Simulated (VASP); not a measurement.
CoNiO2:

```
Co Ni O
1.0
     3.01433    0.00000    0.00000
     0.00000    3.01433    0.00000
     0.00000    0.00000    4.22229
Co Ni O
1 1 2
Direct
  0.50000 0.50000 0.50000
  0.00000 0.00000 0.00000
  0.50000 0.50000 0.00000
  0.00000 0.00000 0.50000
```

| Quantity | Value |
| --- | --- |
| Program | VASP 6.6.1 |
| Task | relaxation of cell and atoms |
| Functional | PBE |
| Potentials or basis | VASP PAW PBE potentials, release 64 (Co, Ni, O) |
| Cutoff | 600 eV |
| k mesh | 14 × 14 × 10 |
| Occupations | gaussian, width 0.1 eV |
| Spin | no spin polarisation |

At the start: pressure -15.0 GPa; volume 9.59 Å³/atom.

Question: How do energy, volume and symmetry change on relaxing?

Answer: Over 9 steps the energy falls by 39.6 meV/atom and the volume is 8.81 Å³/atom (-8.1 %); space group P4/mmm (No. 123, to 0.05 Å).

Step by step:
| step | energy change (eV) | largest force (eV/Å) | pressure (GPa) | volume (Å³) |
| --- | --- | --- | --- | --- |
| 1 | 0.0000 | 0.0000 | -14.97 | 38.36 |
| 2 | -0.1000 | 0.0000 | 11.65 | 33.60 |
| 3 | -0.1574 | 0.0000 | -0.04 | 35.27 |
| 4 | -0.1573 | 0.0000 | 0.32 | 35.20 |
| 5 | -0.1579 | 0.0000 | 0.35 | 35.20 |
| 6 | -0.1582 | 0.0000 | 0.42 | 35.19 |
| 7 | -0.1582 | 0.0000 | 0.37 | 35.19 |
| 8 | -0.1582 | 0.0000 | -0.43 | 35.32 |
| 9 | -0.1583 | 0.0000 | -0.02 | 35.25 |

Final structure:
```
Co Ni O
1.0
     2.92053    0.00000    0.00000
     0.00000    2.92053    0.00000
     0.00000    0.00000    4.13329
Co Ni O
1 1 2
Direct
  0.50000 0.50000 0.50000
  0.00000 0.00000 0.00000
  0.50000 0.50000 0.00000
  0.00000 0.00000 0.50000
```

Caveat: an odd number of electrons without spin polarisation forces a metal; a magnetic or distorted state may lie lower; the run has no spin polarisation.

Timing: the PBE cell relaxation behind this (4 atoms in its input) took 36 min on one MPI rank of AMD EPYC 7R13. Command: `mpirun -np 1 vasp_std > vasp.out`. The host was shared with other jobs, which can slow a run.
